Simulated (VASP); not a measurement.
# Yb (P6_3/mmc) in VASP: single point with PBEsol

Aim: the single point of Yb with PBEsol.

All numbers are computed with VASP 6.6.1; they aren't measurements. Logs are shortened: lines on timing, memory, paths and dates and some standing lists are left out, and cuts for length are marked.

## 1. The cell of the first run

Symmetry: P6_3/mmc, No. 194, hexagonal system. The conventional cell has a = 3.005 Å, b = 3.005 Å, c = 4.829 Å, α = 90.00°, β = 90.00°, γ = 120.00°. Within 3.9 Å of Yb (site symmetry -6m2) lie 12 Yb at 2.97 to 3.01 Å.

This isn't the form of Yb at room conditions, which is fcc.

## 2. Single point, PBEsol

Input file INCAR:

```
SYSTEM = Yb
PREC = Accurate
ENCUT = 600
EDIFF = 1E-6
ISMEAR = -1
SIGMA = 0.05
LREAL = .FALSE.
LASPH = .TRUE.
NELM = 200
ALGO = Normal
ISIF = 2
LWAVE = .FALSE.
LCHARG = .FALSE.
GGA = PS
NBANDS = 31
GGA_COMPAT = .FALSE.
LMAXMIX = 6
```

Input file KPOINTS:

```
Automatic mesh
0
G
  6 6 4
  0 0 0
```

Input file POSCAR:

```
Yb
1.0
    3.0052964604      0.0000000000      0.0000000000
   -1.5026482302      2.6026630806      0.0000000000
    0.0000000000      0.0000000000      4.8286718004
Yb
2
Direct
    0.3333333333      0.6666666667      0.2500000000
    0.6666666667      0.3333333333      0.7500000000
```

Potentials or basis: VASP PAW PBE potentials, release 64 (Yb).

Started as:

```console
> cat potpaw_PBE.64/Yb/POTCAR > POTCAR
> mpirun -np 1 vasp_std > vasp.out
```

OUTCAR:

```text
SYSTEM = Yb
   PREC = Accurate
   ENCUT = 600
   EDIFF = 1E-6
   ISMEAR = -1
   LREAL = .FALSE.
   LASPH = .TRUE.
   NELM = 200
   ISIF = 2
   GGA = PS

 ion  position               nearest neighbor table
   1  0.333  0.667  0.250-   2 2.97   2 2.97   2 2.97   2 2.97   2 2.97   2 2.97
   2  0.667  0.333  0.750-   1 2.97   1 2.97   1 2.97   1 2.97   1 2.97   1 2.97

  LATTYP: Found a hexagonal cell.
 ALAT       =     3.0052964604
 C/A-ratio  =     1.6067206227

  Lattice vectors:

 A1 = (   3.0052964604,   0.0000000000,   0.0000000000)
 A2 = (  -1.5026482302,   2.6026630806,   0.0000000000)
 A3 = (   0.0000000000,   0.0000000000,   4.8286718004)

Analysis of symmetry for initial positions (statically):
=====================================================================
 Subroutine PRICEL returns:
 Original cell was already a primitive cell.

 Routine SETGRP: Setting up the symmetry group for a
 hexagonal supercell.

 Subroutine GETGRP returns: Found 24 space group operations
 (whereof 12 operations were pure point group operations)
 out of a pool of 24 trial point group operations.

The static configuration has the point symmetry D_3d.
 The point group associated with its full space group is D_6h.

Analysis of symmetry for dynamics (positions and initial velocities):
=====================================================================
 Subroutine PRICEL returns:
 Original cell was already a primitive cell.

 Routine SETGRP: Setting up the symmetry group for a
 hexagonal supercell.

 Subroutine GETGRP returns: Found 24 space group operations
 (whereof 12 operations were pure point group operations)
 out of a pool of 24 trial point group operations.

The dynamic configuration has the point symmetry D_3d.
 The point group associated with its full space group is D_6h.

 Subroutine INISYM returns: Found 24 space group operations
 (whereof 12 operations are pure point group operations),
 and found     1 'primitive' translations

----------------------------------------------------------------------------------------

                                     Primitive cell

  volume of cell :      37.7688

  direct lattice vectors                    reciprocal lattice vectors
     3.005296460  0.000000000  0.000000000     0.332745875  0.192110920  0.000000000
    -1.502648230  2.602663081  0.000000000     0.000000000  0.384221841  0.000000000
     0.000000000  0.000000000  4.828671800     0.000000000  0.000000000  0.207096287

  length of vectors
     3.005296460  3.005296460  4.828671800     0.384221841  0.384221841  0.207096287

  position of ions in fractional coordinates (direct lattice)
     0.333333333  0.666666667  0.250000000
     0.666666667  0.333333333  0.750000000

  ion indices of the primitive-cell ions
   primitive index   ion index
                 1           1
                 2           2

----------------------------------------------------------------------------------------

 KPOINTS: Automatic mesh

Automatic generation of k-mesh.
 Grid dimensions read from file:
 generate k-points for:    6    6    4

 Generating k-lattice:

  Cartesian coordinates                     Fractional coordinates (reciprocal lattice)
     0.055457646  0.032018487  0.000000000     0.166666667  0.000000000  0.000000000
     0.000000000  0.064036973  0.000000000     0.000000000  0.166666667  0.000000000
     0.000000000  0.000000000  0.051774072     0.000000000  0.000000000  0.250000000

  Length of vectors
     0.064036973  0.064036973  0.051774072

  Shift w.r.t. Gamma in fractional coordinates (k-lattice)
     0.000000000  0.000000000  0.000000000

 Subroutine IBZKPT returns following result:
 ===========================================

 Found     21 irreducible k-points:

 Following reciprocal coordinates:
            Coordinates               Weight
  0.000000  0.000000  0.000000      1.000000
  0.166667  0.000000  0.000000      6.000000
  0.333333 -0.000000  0.000000      6.000000
  0.500000  0.000000  0.000000      3.000000
  0.166667  0.166667  0.000000      6.000000
  0.333333  0.166667  0.000000     12.000000
[... 13 lines left out ...]
  0.333333  0.166667  0.500000     12.000000
  0.333333  0.333333  0.500000      2.000000
   k-points           NKPTS =     21   k-points in BZ     NKDIM =     21   number of bands    NBANDS=     31
   number of dos      NEDOS =    301   number of ions     NIONS =      2
   total plane-waves  NPLWV =  23040
   dimension x,y,z NGX =    24 NGY =   24 NGZ =   40
   dimension x,y,z NGXF=    48 NGYF=   48 NGZF=   80
   ions per type =               2
   NGX,Y,Z   is equivalent  to a cutoff of  13.28, 13.28, 13.77 a.u.
   NGXF,Y,Z  is equivalent  to a cutoff of  26.55, 26.55, 27.54 a.u.
 SYSTEM =  Yb
   PREC   = accura    normal or accurate (medium, high low for compatibility)
   ISTART =      0    job   : 0-new  1-cont  2-samecut
   ICHARG =      2    charge: 1-file 2-atom 10-const
   ISPIN  =      1    spin polarized calculation?
   LNONCOLLINEAR =      F non collinear calculations
   LSORBIT =      F    spin-orbit coupling
   LASPH  =      T    aspherical Exc in radial PAW
   ENCUT  =  600.0 eV  44.10 Ry    6.64 a.u.   6.00  6.00  9.64*2*pi/ulx,y,z
   NELM   =    200;   NELMIN=  2; NELMDL= -5     # of ELM steps
   EDIFF  = 0.1E-05   stopping-criterion for ELM
   LREAL  =      F    real-space projection
   EDIFFG = 0.1E-04   stopping-criterion for IOM
   NSW    =      0    number of steps for IOM
   IBRION =     -1    ionic relax: 0-MD 1-quasi-New 2-CG
   NFREE  =      0    steps in history (QN), initial steepest desc. (CG)
   ISIF   =      2    stress and relaxation
   ISYM   =      2    0-nonsym 1-usesym 2-fastsym
   POTIM  = 0.5000    time-step for ionic-motion
   TEBEG  =    0.0;   TEEND  =   0.0 temperature during run
   PSTRESS=    0.0 pullay stress
   NELECT =      48.0000    total number of electrons
   NUPDOWN=      -1.0000    fix difference up-down
   EMIN   =  10.00;   EMAX   =-10.00  energy-range for DOS
   EFERMI =   0.00;   METHOD = LEGACY
   ISMEAR =    -1;   SIGMA  =   0.05  broadening in eV -4-tet -1-fermi 0-gaus
   EFERMI_NEDOS =   21; number of points for ismear=-14 and -15
   IALGO  =     38    algorithm
   IMIX   =      4    mixing-type and parameters
     AMIX     =   0.40;   BMIX     =  1.00
     AMIX_MAG =   1.60;   BMIX_MAG =  1.00
  volume/ion in A,a.u.               =      18.88       127.44
  Fermi-wavevector in a.u.,A,eV,Ry     =   1.773281  3.351015 42.783873  3.144526
  Thomas-Fermi vector in A             =   2.839505
   LORBIT       =      0    0 simple, 1 ext, 2 COOP (PROOUT), +10 PAW based schemes
   GGA     = PS    functional components
   LHFCALC =     F    Hartree Fock is set to
   AEXX    =    0.0000 exact exchange contribution
   IVDW    =     0    specifies the selected vdW correction
   LEPSILON=     F    determine dielectric tensor
   LRPA    =     F    only Hartree local field effects (RPA)
 non-spin polarized calculation
  energy-cutoff  :      600.00
  volume of cell :       37.77
 maximum number of plane-waves:      1290
   NGX = 13   NGY = 13   NGZ = 19

 number of electron      48.0000004 magnetization

 Free energy of the ion-electron system (eV)
  ---------------------------------------------------
  ext. energy  EPLUGINS =         0.00000000
  ---------------------------------------------------
  free energy    TOTEN  =        -6.21656715 eV

  energy without entropy =       -6.20041933  energy(sigma->0) =       -6.20849324

 E-fermi :   3.8594     XC(G=0): -12.9482

 val. band max:        3.8113898115   @ k =   0.1667   0.1667   0.2500
 cond. band min:       3.8726965179   @ k =   0.3333  -0.0000   0.0000
 fundamental gap:      0.0613067064
 Fermi energy:         3.8594351181

 k-point     1 :       0.0000    0.0000    0.0000
  band No.  band energies     occupation
      1     -47.7487      2.00000
      2     -47.4701      2.00000
      3     -21.2623      2.00000
      4     -19.2260      2.00000
      5     -19.2260      2.00000
      6     -18.9162      2.00000
[... 23 lines left out ...]
     30       8.3565      0.00000
     31       9.5037      0.00000

 k-point     2 :       0.1667    0.0000    0.0000
  band No.  band energies     occupation
      1     -47.6923      2.00000
      2     -47.4460      2.00000
      3     -21.0716      2.00000
      4     -19.6944      2.00000
      5     -19.3948      2.00000
      6     -19.3679      2.00000
[... 23 lines left out ...]
     30       8.5137      0.00000
     31       8.7443      0.00000

 k-point     3 :       0.3333   -0.0000    0.0000
  band No.  band energies     occupation
      1     -47.5682      2.00000
      2     -47.4070      2.00000
      3     -20.5959      2.00000
      4     -20.5799      2.00000
      5     -20.2113      2.00000
      6     -19.6214      2.00000
[... 23 lines left out ...]
     30      11.3090      0.00000
     31      11.4118      0.00000

 k-point     4 :       0.5000    0.0000    0.0000
  band No.  band energies     occupation
      1     -47.4917      2.00000
      2     -47.4009      2.00000
      3     -20.9929      2.00000
      4     -20.5749      2.00000
      5     -20.2294      2.00000
      6     -19.7387      2.00000
[... 23 lines left out ...]
     30      14.3392      0.00000
     31      15.0480      0.00000

 k-point     5 :       0.1667    0.1667    0.0000
  band No.  band energies     occupation
      1     -47.6015      2.00000
      2     -47.4148      2.00000
      3     -20.7343      2.00000
      4     -20.1559      2.00000
      5     -20.1538      2.00000
      6     -19.5245      2.00000
[... 23 lines left out ...]
     30       9.6521      0.00000
     31      10.6826      0.00000
[... 440 lines left out ...]
     30       9.4268      0.00000
     31      14.0863      0.00000

 k-point    19 :       0.1667    0.1667    0.5000
  band No.  band energies     occupation
      1     -47.5088      2.00000
      2     -47.5088      2.00000
      3     -20.5712      2.00000
      4     -20.5712      2.00000
      5     -19.5735      2.00000
      6     -19.5735      2.00000
[... 23 lines left out ...]
     30       8.8173      0.00000
     31      12.1726      0.00000

 k-point    20 :       0.3333    0.1667    0.5000
  band No.  band energies     occupation
      1     -47.4464      2.00000
      2     -47.4464      2.00000
      3     -20.9217      2.00000
      4     -20.9217      2.00000
      5     -19.8491      2.00000
      6     -19.8491      2.00000
[... 23 lines left out ...]
     30       9.1186      0.00000
     31      13.4508      0.00000

 k-point    21 :       0.3333    0.3333    0.5000
  band No.  band energies     occupation
      1     -47.4255      2.00000
      2     -47.4255      2.00000
      3     -20.7758      2.00000
      4     -20.7758      2.00000
      5     -20.2789      2.00000
      6     -20.2789      2.00000
[... 23 lines left out ...]
     30       9.0503      0.00000
     31      12.8527      0.00000

------------------------ aborting loop because EDIFF is reached ----------------------------------------

  FORCE on cell =-STRESS in cart. coord.  units (eV):
  Direction    XX          YY          ZZ          XY          YZ          ZX
  --------------------------------------------------------------------------------------
  -------------------------------------------------------------------------------------
  Total        7.2471912      7.2471912      7.2517650      0.0000000      0.0000000      0.0000000
  in kB      307.4307762    307.4307762    307.6247986      0.0000000      0.0000000      0.0000000
  external PRESSURE =     307.4954503 kB  Pullay stress =       0.0000000 kB

 VOLUME and BASIS-vectors are now :
 -----------------------------------------------------------------------------
  energy-cutoff  :      600.00
  volume of cell :       37.77
      direct lattice vectors                 reciprocal lattice vectors
     3.005296460  0.000000000  0.000000000     0.332745875  0.192110920  0.000000000
    -1.502648230  2.602663081  0.000000000     0.000000000  0.384221841  0.000000000
     0.000000000  0.000000000  4.828671800     0.000000000  0.000000000  0.207096287

 POSITION                                       TOTAL-FORCE (eV/Angst)
 -----------------------------------------------------------------------------------
     -0.00000      1.73511      1.20717         0.000000     -0.000000      0.000000
      1.50265      0.86755      3.62150        -0.000000      0.000000      0.000000
 -----------------------------------------------------------------------------------
    total drift:                               -0.000000      0.000000     -0.000000

  FREE ENERGIE OF THE ION-ELECTRON SYSTEM (eV)
  ---------------------------------------------------
  free  energy   TOTEN  =        -6.2165671464 eV

  energy  without entropy=       -6.2004193305  energy(sigma->0) =       -6.20849324
```

It took 1.9 min on 1 thread of Intel Xeon 8481C, shared host; peak memory 0.19 GiB.

What came out:

```
Free energy            : -6.2166 eV
Pressure               : 30.7 GPa
Band gap on the k mesh : zero (bands 24 and 25 overlap by 0.72 eV)
```

Caveat: the k points lie up to 0.40 Å⁻¹ apart, too coarse for converged energies and pressures of a metal; the PAW data sets were made with another functional, which shifts forces and pressure a little; spin-orbit coupling is left out, which moves the levels of the heavy elements. Spin polarisation is off, so any magnetic state and its effect on volume and gap are missing.

The gap in the log of VASP goes by the Fermi energy; the results here count the filled bands.